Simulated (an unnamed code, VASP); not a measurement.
## AlCo in VASP and in the unnamed code

Contents of INCAR:

```
SYSTEM = AlCo
ALGO = Normal ; EDIFF = 1E-6
ENCUT = 600 ; GGA_COMPAT = .False.
ISIF = 2 ; ISMEAR = -1
LASPH = .True. ; LCHARG = .True.
LELF = .True. ; LREAL = .False.
LVHAR = .True. ; LWAVE = .False.
NBANDS = 13 ; NELM = 120
PREC = Accurate ; SIGMA = 0.0272
```

KPOINTS

```
k-points
0
Gamma
  10 10 10
  0 0 0
```

The input POSCAR:

```
AlCo
1.0
    2.8194032100      0.0000000000      0.0000000000
    0.0000000000      2.8194032100      0.0000000000
    0.0000000000      0.0000000000      2.8194032100
Al Co
1 1
Direct
    0.0000000000      0.0000000000      0.0000000000
    0.5000000000      0.5000000000      0.5000000000
```

Input for the unnamed code:

```yaml
crystal:
  lattice:
    - [2.81940321, 0.0, 0.0]
    - [0.0, 2.81940321, 0.0]
    - [0.0, 0.0, 2.81940321]
  atoms:
    - { symbol: Al, position: [0.0, 0.0, 0.0] }
    - { symbol: Co, position: [0.5, 0.5, 0.5] }
kpoints:
  mp_grid: { grid: [10, 10, 10] }
scf:
  occupations: { method: fermi_dirac, width: 0.0272 }
hamiltonian:
  xc: lda
  pseudopotentials: { kind: all_electron, lapw: { basis_error: 0.001 } }
output:
  forces: true
  stress: true
  eigenvalues: true
  eigenstates:
    nscf_kmesh: { grid: [16, 16, 16] }
    de_dk: true
    e_range: [-14, 14]
  optics:
    e_range: [0, 30]
    de: 0.2
    sigma: 0.15
    bands: { spectra_wanted_up_to: 30 }
    nscf_kmesh: { grid: [16, 16, 16] }
    drude_damping: 0.136
checkpoint:
  write: ck
  write_wavefunctions: false
```

Alike in both runs: task single point; functional LDA; k mesh 10 × 10 × 10; occupations fermi-dirac, width 0.0272 eV; no spin polarisation.

```csv
,VASP,unnamed code
version,VASP 6.6.1,unnamed code
potentials or method,"VASP PAW LDA potentials, release 64 (Al, Co), cutoff 600 eV","all-electron LAPW, scalar-relativistic"
```

|  | VASP | unnamed code | unnamed code less VASP |
| --- | --- | --- | --- |
| pressure (GPa) | -5.2 | -5.6 | -0.37 |

LDA's correlation is that of Perdew and Zunger in VASP and of Perdew and Wang (1992) in the unnamed code. The unnamed code ran all-electron here, and VASP with PAW potentials. The unnamed code's warnings: optics on partly filled bands.

Cost of the runs:

|  | VASP | unnamed code |
| --- | --- | --- |
| wall time | not given | 69 s |
| run on | 1 core | 1 thread |
| processor | Intel Xeon Platinum 8259CL (Skylake/Cascade Lake) | Arm Neoverse V1 |
| launch command | `mpirun -np 1 vasp_std > vasp.out` | `dft run input.yaml --threads 1 --pin off --max-ram 3072MiB --backend cpu --events-out ev --progress --plain --runs-dir out` |

Each time is that of a single run on a host shared with other jobs, which can slow it. A run may also have computed things that aren't shown. The unnamed code was a development build. These times show the scale of the cost.
